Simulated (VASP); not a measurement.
Set up this calculation in VASP 6.6.1, as the native input.

```yaml
Task: single point
Functional: LDA
Potentials_or_basis: VASP PAW LDA potentials, release 64 (Sc_sv, Ag)
Cutoff: 500 eV
k_mesh: 5 × 5 × 5
Occupations: methfessel-paxton, width 0.05 eV
Spin: no spin polarisation
Dipole_correction: no
Further_INCAR_settings: ALGO = Normal; EDIFF = 1e-06; NBANDS = 30
```

The structure of ScAg3 lies in POSCAR:

```
ScAg3
1.0
    4.1027250049      0.0000000000      0.0000000000
    0.0000000000      4.1027250049      0.0000000000
    0.0000000000      0.0000000000      4.1027250049
Sc Ag
1 3
Direct
    0.0000000000      0.0000000000      0.0000000000
    0.0000000000      0.5000000000      0.5000000000
    0.5000000000      0.0000000000      0.5000000000
    0.5000000000      0.5000000000      0.0000000000
```

One way to write it, as run:

INCAR

```
PREC     = Accurate       # precision mode
ENCUT    = 500            # plane-wave cutoff, eV
EDIFF    = 1E-6           # SCF threshold, eV
ISMEAR   = 1              # smearing method
SIGMA    = 0.05           # smearing width, eV
LREAL    = F              # projectors in reciprocal space
LASPH    = T              # aspherical terms in the spheres
NELM     = 120            # most SCF steps
ALGO     = Normal         # electronic algorithm
ISIF     = 2              # what is computed and relaxed
LWAVE    = F              # write WAVECAR
LCHARG   = F              # write CHGCAR
GGA      = CA             # functional
NBANDS   = 30             # bands
GGA_COMPAT= F
```

KPOINTS

```
Automatic mesh
0
Gamma
  5 5 5
```

Potentials or basis: VASP PAW LDA potentials, release 64 (Sc_sv, Ag).

Launch:

```bash
$ cat potpaw_LDA.64/Sc_sv/POTCAR potpaw_LDA.64/Ag/POTCAR > POTCAR
$ mpirun -np 1 vasp_std > vasp.out
```

Results of the run:

| Item | Value |
| --- | --- |
| Pressure | 0.3 GPa |
| Band gap on the k mesh | zero (bands 22 and 23 overlap by 1.41 eV) |

It took 17 s on 1 thread of AMD EPYC (Zen 3), with other jobs on the host, peak memory 0.12 GiB.
